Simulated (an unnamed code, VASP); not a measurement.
One calculation of InOs, two programs

```
CELL_PARAMETERS angstrom
-1.50698 2.61017 0.00000
0.00000 -1.74011 4.42237
4.52095 2.61017 0.00000
ATOMIC_POSITIONS crystal
In 0.50000 0.00000 0.50000
In 0.00000 0.00000 0.00000
Os 0.75000 0.50000 0.25000
Os 0.25000 0.50000 0.75000
```

Alike in both runs: task single point; functional PBE; k mesh 8 × 8 × 4; occupations gaussian, width 0.2 eV; no spin polarisation.

```csv
,VASP,unnamed code
version,VASP 6.6.1,unnamed code
potentials or method,"VASP PAW PBE potentials, release 64 (In_d, Os), cutoff 520 eV","scalar-relativistic, plane waves, PAW"
valence electrons in the cell,42,58
```

|  | VASP | unnamed code | unnamed code less VASP |
| --- | --- | --- | --- |
| gap on the k mesh at the Fermi level (eV) | none | none | - |
| pressure (GPa) | 0.0 | 0.1 | +0.09 |
| traceless stress, the component that is largest in VASP (GPa) | 0.30 | 0.31 | +0.007 |

A gap of «none» marks a metal or a gap that the smearing closes. VASP's potentials hold 42 valence electrons a cell and the unnamed code's 58, so a difference there can come from the potentials and not from the codes.

Neither program's run includes spin-orbit coupling.

Run times:

- unnamed code: 3.9 s of wall time on 1 thread of an Intel Xeon Platinum 8488C (Sapphire Rapids), started by `dft run input.yaml --threads 1 --pin off --max-ram 2560MiB --backend cpu --events-out ev --progress --plain --runs-dir out`.

Each run was timed once on a shared host, so it is rough. A time includes anything else that the run computed. The unnamed code was a development build.
